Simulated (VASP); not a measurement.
# V3F (P6_3/mmc) in VASP: notebook

Runs on V3F. Level: PBE. Tasks: single point, relaxation of cell and atoms.

Program: VASP 6.6.1. These are calculated values, not measurements. Logs are shortened: lines on timing, memory, paths and dates and some standing lists are left out, and cuts for length are marked.

## 1. The cell of the first run

It takes space group P6_3/mmc (No. 194, hexagonal). Conventional cell: a = 5.375 Å, b = 5.375 Å, c = 4.263 Å, α = 90.00°, β = 90.00°, γ = 120.00°. V (site symmetry mm2) has 8 V at 2.48 to 2.89 Å and 4 F at 2.69 to 2.71 Å within 3.3 Å. Within 3.5 Å of F (site symmetry -6m2) lie 12 V at 2.69 to 2.71 Å.

## 2. Single point, PBE

INCAR reads:

```
ALGO     = Fast           # electronic algorithm
EDIFF    = 1E-6           # SCF threshold, eV
ENCUT    = 520            # plane-wave cutoff, eV
GGA      = PE             # functional
ISIF     = 2              # what is computed and relaxed
ISMEAR   = 0              # smearing method
LASPH    = T              # aspherical terms in the spheres
LCHARG   = F              # write CHGCAR
LREAL    = F              # projectors in reciprocal space
LWAVE    = F              # write WAVECAR
NBANDS   = 56             # bands
NELM     = 100            # most SCF steps
PREC     = Accurate       # precision mode
SIGMA    = 0.1            # smearing width, eV
```

KPOINTS reads:

```
k-points
0
Gamma
  6 6 4
```

POSCAR reads:

```
V3F
1.0
    5.3753918400      0.0000000000      0.0000000000
   -2.6876959200      4.6552258887      0.0000000000
    0.0000000000      0.0000000000      4.2627918450
V F
6 2
Direct
    0.8460220848      0.6920441696      0.2500000000
    0.1539779152      0.8460220848      0.7500000000
    0.3079558304      0.1539779152      0.2500000000
    0.1539779152      0.3079558304      0.7500000000
    0.8460220848      0.1539779152      0.2500000000
    0.6920441696      0.8460220848      0.7500000000
    0.3333333333      0.6666666667      0.2500000000
    0.6666666667      0.3333333333      0.7500000000
```

Potentials or basis: VASP PAW PBE potentials, release 64 (V_sv, F).

The run is started by

```bash
cat potpaw_PBE.64/V_sv/POTCAR potpaw_PBE.64/F/POTCAR > POTCAR
mpirun -np 1 vasp_std > vasp.out
```

OUTCAR:

```text
EDIFF = 1E-6
   ENCUT = 520
   GGA = PE
   ISIF = 2
   ISMEAR = 0
   LASPH = T
   LREAL = F
   NELM = 100
   PREC = Accurate

 ion  position               nearest neighbor table
   1  0.846  0.692  0.250-   3 2.48   5 2.48   6 2.57   6 2.57   2 2.57   2 2.57   5 2.89   3 2.89

   2  0.154  0.846  0.750-   4 2.48   6 2.48   3 2.57   3 2.57   1 2.57   1 2.57   4 2.89   6 2.89

   3  0.308  0.154  0.250-   1 2.48   5 2.48   2 2.57   2 2.57   4 2.57   4 2.57   1 2.89   5 2.89

   4  0.154  0.308  0.750-   2 2.48   6 2.48   3 2.57   3 2.57   5 2.57   5 2.57   6 2.89   2 2.89

   5  0.846  0.154  0.250-   1 2.48   3 2.48   6 2.57   6 2.57   4 2.57   4 2.57   1 2.89   3 2.89

   6  0.692  0.846  0.750-   4 2.48   2 2.48   5 2.57   5 2.57   1 2.57   1 2.57   4 2.89   2 2.89

   7  0.333  0.667  0.250-
   8  0.667  0.333  0.750-

  LATTYP: Found a hexagonal cell.
 ALAT       =     5.3753918400
 C/A-ratio  =     0.7930197411

  Lattice vectors:

 A1 = (   5.3753918400,   0.0000000000,   0.0000000000)
 A2 = (  -2.6876959200,   4.6552258887,   0.0000000000)
 A3 = (   0.0000000000,   0.0000000000,   4.2627918450)

Analysis of symmetry for initial positions (statically):
=====================================================================
 Subroutine PRICEL returns:
 Original cell was already a primitive cell.

 Routine SETGRP: Setting up the symmetry group for a
 hexagonal supercell.

 Subroutine GETGRP returns: Found 24 space group operations
 (whereof 12 operations were pure point group operations)
 out of a pool of 24 trial point group operations.

The static configuration has the point symmetry D_3d.
 The point group associated with its full space group is D_6h.

Analysis of symmetry for dynamics (positions and initial velocities):
=====================================================================
 Subroutine PRICEL returns:
 Original cell was already a primitive cell.

 Routine SETGRP: Setting up the symmetry group for a
 hexagonal supercell.

 Subroutine GETGRP returns: Found 24 space group operations
 (whereof 12 operations were pure point group operations)
 out of a pool of 24 trial point group operations.

The dynamic configuration has the point symmetry D_3d.
 The point group associated with its full space group is D_6h.

 Subroutine INISYM returns: Found 24 space group operations
 (whereof 12 operations are pure point group operations),
 and found     1 'primitive' translations

----------------------------------------------------------------------------------------

                                     Primitive cell

  volume of cell :     106.6707

  direct lattice vectors                    reciprocal lattice vectors
     5.375391840  0.000000000  0.000000000     0.186032950  0.107406174  0.000000000
    -2.687695920  4.655225889  0.000000000     0.000000000  0.214812347  0.000000000
     0.000000000  0.000000000  4.262791845     0.000000000  0.000000000  0.234588044

  length of vectors
     5.375391840  5.375391840  4.262791845     0.214812347  0.214812347  0.234588044

  position of ions in fractional coordinates (direct lattice)
     0.846022085  0.692044170  0.250000000
     0.153977915  0.846022085  0.750000000
     0.307955830  0.153977915  0.250000000
     0.153977915  0.307955830  0.750000000
     0.846022085  0.153977915  0.250000000
     0.692044170  0.846022085  0.750000000
     0.333333333  0.666666667  0.250000000
     0.666666667  0.333333333  0.750000000

  ion indices of the primitive-cell ions
   primitive index   ion index
                 1           1
                 2           2
                 3           3
                 4           4
                 5           5
                 6           6
                 7           7
                 8           8

----------------------------------------------------------------------------------------

 KPOINTS: k-points

Automatic generation of k-mesh.
 Grid dimensions read from file:
 generate k-points for:    6    6    4

 Generating k-lattice:

  Cartesian coordinates                     Fractional coordinates (reciprocal lattice)
     0.031005492  0.017901029  0.000000000     0.166666667  0.000000000  0.000000000
     0.000000000  0.035802058  0.000000000     0.000000000  0.166666667  0.000000000
     0.000000000  0.000000000  0.058647011     0.000000000  0.000000000  0.250000000

  Length of vectors
     0.035802058  0.035802058  0.058647011

  Shift w.r.t. Gamma in fractional coordinates (k-lattice)
     0.000000000  0.000000000  0.000000000

 Subroutine IBZKPT returns following result:
 ===========================================

 Found     21 irreducible k-points:

 Following reciprocal coordinates:
            Coordinates               Weight
  0.000000  0.000000  0.000000      1.000000
  0.166667 -0.000000  0.000000      6.000000
  0.333333  0.000000  0.000000      6.000000
  0.500000 -0.000000  0.000000      3.000000
  0.166667  0.166667  0.000000      6.000000
  0.333333  0.166667  0.000000     12.000000
[... 13 lines left out ...]
  0.333333  0.166667  0.500000     12.000000
  0.333333  0.333333  0.500000      2.000000
   k-points           NKPTS =     21   k-points in BZ     NKDIM =     21   number of bands    NBANDS=     56
   number of dos      NEDOS =    301   number of ions     NIONS =      8
   total plane-waves  NPLWV =  51200
   dimension x,y,z NGX =    40 NGY =   40 NGZ =   32
   dimension x,y,z NGXF=    80 NGYF=   80 NGZF=   64
   ions per type =               6   2
   NGX,Y,Z   is equivalent  to a cutoff of  12.37, 12.37, 12.48 a.u.
   NGXF,Y,Z  is equivalent  to a cutoff of  24.74, 24.74, 24.96 a.u.
 SYSTEM =  unknown system
   PREC   = accura    normal or accurate (medium, high low for compatibility)
   ISTART =      0    job   : 0-new  1-cont  2-samecut
   ICHARG =      2    charge: 1-file 2-atom 10-const
   ISPIN  =      1    spin polarized calculation?
   LNONCOLLINEAR =      F non collinear calculations
   LSORBIT =      F    spin-orbit coupling
   LASPH  =      T    aspherical Exc in radial PAW
   ENCUT  =  520.0 eV  38.22 Ry    6.18 a.u.   9.99  9.99  7.93*2*pi/ulx,y,z
   NELM   =    100;   NELMIN=  2; NELMDL= -5     # of ELM steps
   EDIFF  = 0.1E-05   stopping-criterion for ELM
   LREAL  =      F    real-space projection
   EDIFFG = 0.1E-04   stopping-criterion for IOM
   NSW    =      0    number of steps for IOM
   IBRION =     -1    ionic relax: 0-MD 1-quasi-New 2-CG
   NFREE  =      0    steps in history (QN), initial steepest desc. (CG)
   ISIF   =      2    stress and relaxation
   ISYM   =      2    0-nonsym 1-usesym 2-fastsym
   POTIM  = 0.5000    time-step for ionic-motion
   TEBEG  =    0.0;   TEEND  =   0.0 temperature during run
   PSTRESS=    0.0 pullay stress
   NELECT =      92.0000    total number of electrons
   NUPDOWN=      -1.0000    fix difference up-down
   EMIN   =  10.00;   EMAX   =-10.00  energy-range for DOS
   EFERMI =   0.00;   METHOD = LEGACY
   ISMEAR =     0;   SIGMA  =   0.10  broadening in eV -4-tet -1-fermi 0-gaus
   EFERMI_NEDOS =   21; number of points for ismear=-14 and -15
   IALGO  =     68    algorithm
   IMIX   =      4    mixing-type and parameters
     AMIX     =   0.40;   BMIX     =  1.00
     AMIX_MAG =   1.60;   BMIX_MAG =  1.00
  volume/ion in A,a.u.               =      13.33        89.98
  Fermi-wavevector in a.u.,A,eV,Ry     =   1.558317  2.944792 33.039727  2.428351
  Thomas-Fermi vector in A             =   2.661839
   LORBIT       =      0    0 simple, 1 ext, 2 COOP (PROOUT), +10 PAW based schemes
   GGA     = PE    functional components
   LHFCALC =     F    Hartree Fock is set to
   AEXX    =    0.0000 exact exchange contribution
   IVDW    =     0    specifies the selected vdW correction
   LEPSILON=     F    determine dielectric tensor
   LRPA    =     F    only Hartree local field effects (RPA)
 non-spin polarized calculation
 RMM-DIIS sequential band-by-band and
 Gauss-broadening in eV      SIGMA  =   0.10
  energy-cutoff  :      520.00
  volume of cell :      106.67
 maximum number of plane-waves:      2888
 NGX is ok and might be reduce to    40
   NGX = 19   NGY = 19   NGZ = 15

 number of electron      91.9999960 magnetization

 Free energy of the ion-electron system (eV)
  ---------------------------------------------------
  ext. energy  EPLUGINS =         0.00000000
  ---------------------------------------------------
  free energy    TOTEN  =       -56.27709872 eV

  energy without entropy =      -56.25488888  energy(sigma->0) =      -56.26599380

 E-fermi :   8.2224     XC(G=0): -11.9951

 val. band max:        8.1496990622   @ k =   0.3333   0.3333   0.5000
 cond. band min:       8.2601793493   @ k =   0.3333   0.1667   0.2500
 fundamental gap:      0.1104802871
 Fermi energy:         8.2224393980

 k-point     1 :       0.0000    0.0000    0.0000
  band No.  band energies     occupation
      1     -55.7450      2.00000
      2     -55.5743      2.00000
      3     -55.5743      2.00000
      4     -55.5519      2.00000
      5     -55.4804      2.00000
      6     -55.4804      2.00000
[... 48 lines left out ...]
     55      10.1675      0.00000
     56      10.2936      0.00000

 k-point     2 :       0.1667   -0.0000    0.0000
  band No.  band energies     occupation
      1     -55.7413      2.00000
      2     -55.5782      2.00000
      3     -55.5744      2.00000
      4     -55.5487      2.00000
      5     -55.4835      2.00000
      6     -55.4803      2.00000
[... 48 lines left out ...]
     55      10.0590      0.00000
     56      10.2023      0.00000

 k-point     3 :       0.3333    0.0000    0.0000
  band No.  band energies     occupation
      1     -55.7334      2.00000
      2     -55.5869      2.00000
      3     -55.5747      2.00000
      4     -55.5410      2.00000
      5     -55.4909      2.00000
      6     -55.4801      2.00000
[... 995 lines left out ...]
 k-point    20 :       0.3333    0.1667    0.5000
  band No.  band energies     occupation
      1     -55.6337      2.00000
      2     -55.6337      2.00000
      3     -55.5431      2.00000
      4     -55.5431      2.00000
      5     -55.5274      2.00000
      6     -55.5274      2.00000
[... 48 lines left out ...]
     55       9.9247      0.00000
     56       9.9267      0.00000

 k-point    21 :       0.3333    0.3333    0.5000
  band No.  band energies     occupation
      1     -55.6314      2.00000
      2     -55.6314      2.00000
      3     -55.5455      2.00000
      4     -55.5455      2.00000
      5     -55.5274      2.00000
      6     -55.5274      2.00000
[... 48 lines left out ...]
     55       9.9265      0.00000
     56       9.9381      0.00000

------------------------ aborting loop because EDIFF is reached ----------------------------------------

  FORCE on cell =-STRESS in cart. coord.  units (eV):
  Direction    XX          YY          ZZ          XY          YZ          ZX
  --------------------------------------------------------------------------------------
  -------------------------------------------------------------------------------------
  Total        0.2799033      0.2799033      0.2154956      0.0000000      0.0000000      0.0000000
  in kB        4.2041048      4.2041048      3.2367108      0.0000000      0.0000000      0.0000000
  external PRESSURE =       3.8816401 kB  Pullay stress =       0.0000000 kB

 VOLUME and BASIS-vectors are now :
 -----------------------------------------------------------------------------
  energy-cutoff  :      520.00
  volume of cell :      106.67
      direct lattice vectors                 reciprocal lattice vectors
     5.375391840  0.000000000  0.000000000     0.186032950  0.107406174  0.000000000
    -2.687695920  4.655225889  0.000000000     0.000000000  0.214812347  0.000000000
     0.000000000  0.000000000  4.262791845     0.000000000  0.000000000  0.234588044

 POSITION                                       TOTAL-FORCE (eV/Angst)
 -----------------------------------------------------------------------------------
      2.68770      3.22162      1.06570         0.000000     -0.036669     -0.000000
     -1.44616      3.93842      3.19709         0.031756     -0.018334     -0.000000
      1.24154      0.71680      1.06570         0.031756      0.018334     -0.000000
      0.00000      1.43360      3.19709         0.000000      0.036669      0.000000
      4.13385      0.71680      1.06570        -0.031756      0.018334     -0.000000
      1.44616      3.93842      3.19709        -0.031756     -0.018334      0.000000
     -0.00000      3.10348      1.06570         0.000000     -0.000000     -0.000000
      2.68770      1.55174      3.19709         0.000000     -0.000000     -0.000000
 -----------------------------------------------------------------------------------
    total drift:                                0.000000     -0.000000      0.000000

  FREE ENERGIE OF THE ION-ELECTRON SYSTEM (eV)
  ---------------------------------------------------
  free  energy   TOTEN  =       -56.2770987165 eV

  energy  without entropy=      -56.2548888784  energy(sigma->0) =      -56.26599380
```

It took 3 min on 1 thread of Oxide Virtual Turin-like, shared host; peak memory 0.23 GiB.

Results:

- Free energy: -56.2771 eV
- Pressure: 0.4 GPa
- Largest force: 0.037 eV/Å
- Band gap on the k mesh: zero (bands 46 and 47 overlap by 0.30 eV)

Forces on the atoms (eV/Å):
```
V    0.000 -0.037  0.000
V    0.032 -0.018  0.000
V    0.032  0.018  0.000
V    0.000  0.037  0.000
V   -0.032  0.018  0.000
V   -0.032 -0.018  0.000
F    0.000  0.000  0.000
F    0.000  0.000  0.000
```

Levels at points of the mesh, in eV from the Fermi level:
```csv
k point,band 43,band 44,band 45,band 46,band 47,band 48,band 49,band 50
"(0.00, 0.00, 0.00)",-1.13,-0.15,-0.08,0.14,0.14,0.72,0.72,1.52
"(0.50, 0.00, 0.00)",-0.70,-0.45,-0.25,0.09,0.21,0.26,0.44,0.64
"(0.00, 0.00, 0.50)",-1.00,-1.00,-1.00,-1.00,1.39,1.39,1.39,1.39
"(0.50, 0.00, 0.50)",-0.33,-0.33,-0.23,-0.23,0.50,0.50,0.57,0.57
```

Caveat: the k points lie up to 0.37 Å⁻¹ apart; the run has no spin polarisation. With open d or f shells a metallic result of PBE can be an artefact of self-interaction; +U or a hybrid may open a gap.

## 3. Relaxation of cell and atoms, PBE

This run uses another cell than the first one, of 12.50 Å³/atom.

INCAR reads:

```
SYSTEM = V3F
  PREC = Accurate
  ENCUT = 600
  EDIFF = 1E-6
  ISMEAR = 0
  SIGMA = 0.1
  LREAL = .FALSE.
  LASPH = .TRUE.
  NELM = 60
  ALGO = Fast
  ISIF = 3
  LWAVE = .FALSE.
  LCHARG = .FALSE.
  GGA = PE
  IBRION = 2
  NSW = 90
  EDIFFG = -0.04
```

KPOINTS reads:

```
regular mesh
0
G
  6 6 4
  0 0 0
```

POSCAR reads:

```
V3F
1.0
    5.2404024037      0.0000000000      0.0000000000
   -2.6202012018      4.5383216076      0.0000000000
    0.0000000000      0.0000000000      4.2062314828
V F
6 2
Direct
    0.8330000000      0.6660000000      0.2500000000
    0.1670000000      0.8330000000      0.7500000000
    0.3340000000      0.1670000000      0.2500000000
    0.1670000000      0.3340000000      0.7500000000
    0.8330000000      0.1670000000      0.2500000000
    0.6660000000      0.8330000000      0.7500000000
    0.3333333333      0.6666666667      0.2500000000
    0.6666666667      0.3333333333      0.7500000000
```

Potentials or basis: VASP PAW PBE potentials, release 64 (V_sv, F).

The run is started by

```bash
cat potpaw_PBE.64/V_sv/POTCAR potpaw_PBE.64/F/POTCAR > POTCAR
mpirun -np 1 vasp_std > vasp.out
```

It took 27 min on 1 thread of Oxide Virtual Turin-like, shared host; peak memory 0.27 GiB.

Results (log left out):

```yaml
Free_energy: -56.2704 eV
Relaxed_volume: 13.34 Å³/atom
Relaxed_cell: a = 5.365 Å, b = 5.365 Å, c = 4.282 Å, α = 90.00°, β = 90.00°, γ = 120.00°
Space_group_after_relaxing_to_0.1_Å: P6_3/mmc (No. 194)
Energy_gained_by_relaxing: 58.9 meV/atom
Ionic_steps: 8
Pressure_after_relaxing: 0.2 GPa
Largest_force_after_relaxing: 0.017 eV/Å
Band_gap_on_the_k_mesh: zero (bands 46 and 47 overlap by 0.29 eV)
```

Forces in eV/Å, atoms in the order of the input:
```
V    0.000 -0.017  0.000
V    0.014 -0.008  0.000
V    0.014  0.008  0.000
V    0.000  0.017  0.000
V   -0.014  0.008  0.000
V   -0.014 -0.008  0.000
F    0.000  0.000  0.000
F    0.000  0.000  0.000
```

Stress tensor (GPa, compression positive):
```
 0.35  0.00  0.00
 0.00  0.35  0.00
 0.00  0.00 -0.22
```

The path:
| step | energy change (eV) | largest force (eV/Å) | pressure (GPa) | volume (Å³) |
| --- | --- | --- | --- | --- |
| 1 | 0.0000 | 1.1253 | 4.67 | 100.04 |
| 2 | -0.3415 | 0.6821 | -1.43 | 105.41 |
| 3 | -0.3958 | 0.4685 | -3.91 | 108.69 |
| 4 | -0.4326 | 0.3770 | 3.13 | 105.15 |
| 5 | -0.4654 | 0.0049 | 0.08 | 106.53 |
| 6 | -0.4653 | 0.0086 | 0.19 | 106.49 |
| 7 | -0.4687 | 0.0117 | 0.17 | 106.61 |
| 8 | -0.4712 | 0.0166 | 0.16 | 106.75 |

Final structure:
```
V F
1.0
     5.36531    0.00000    0.00000
    -2.68265    4.64649    0.00000
     0.00000    0.00000    4.28182
V F
6 2
Cartesian
  2.6827 3.2142 1.0705
  -1.4423 3.9303 3.2114
  1.2404 0.7161 1.0705
  0.0000 1.4323 3.2114
  4.1249 0.7161 1.0705
  1.4423 3.9303 3.2114
  0.0000 3.0977 1.0705
  2.6827 1.5488 3.2114
```

Levels at points of the mesh, in eV from the Fermi level:
```tsv
k point	band 43	band 44	band 45	band 46	band 47	band 48	band 49	band 50
(0.00, 0.00, 0.00)	-1.12	-0.12	-0.09	0.13	0.13	0.71	0.71	1.47
(0.50, 0.00, 0.00)	-0.69	-0.45	-0.24	0.07	0.22	0.26	0.45	0.63
(0.00, 0.00, 0.50)	-1.00	-1.00	-1.00	-1.00	1.41	1.41	1.41	1.41
(0.50, 0.00, 0.50)	-0.33	-0.33	-0.23	-0.23	0.50	0.50	0.55	0.55
```

Caveat: the k points lie up to 0.37 Å⁻¹ apart in the final cell; the run has no spin polarisation.

The gap in the log of VASP goes by the Fermi energy; the results here count the filled bands.